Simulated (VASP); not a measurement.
The system is SrCl2.

```
CELL_PARAMETERS angstrom
0.00000 3.49772 3.49772
3.49772 0.00000 3.49772
3.49772 3.49772 0.00000
ATOMIC_POSITIONS crystal
Sr 0.00000 0.00000 0.00000
Cl 0.25000 0.25000 0.25000
Cl 0.75000 0.75000 0.75000
```

Base run:

```yaml
Program: VASP 6.6.1
Functional: PBE
Potentials_or_basis: VASP PAW PBE potentials, release 64 (Sr_sv, Cl)
Cutoff: 500 eV
k_mesh: 4 × 4 × 4
Occupations: gaussian, width 0.01 eV
Spin: no spin polarisation
```

Its results: band gap on the k mesh 5.31 eV (least direct gap 5.51 eV); pressure 0.8 GPa.

Q: The run is repeated on the same cell with these changes: functional from PBE to r2SCAN; cutoff from 500 eV to 550 eV; k mesh from 4 × 4 × 4 to 2 × 2 × 2. What comes out?

A: Band gap on the k mesh 5.93 eV (least direct gap 5.98 eV); pressure 0.3 GPa.

Several settings changed at once.

Caveats: some runs use coarse meshes; the structure was generated, so it needn't be the stable form of SrCl2; the PAW data sets were made with another functional, which shifts forces and pressure a little (at least some runs).

A k mesh can miss the band edges.

Wall time of the runs with 3 atoms in the input: PBE single point, 25 s; r2SCAN single point, 87 s. They ran on one MPI rank of Intel Xeon 8259CL. Launch command: `mpirun -np 1 vasp_std > vasp.out`. This isn't a like-for-like benchmark. The hosts were shared, so the times are rough.
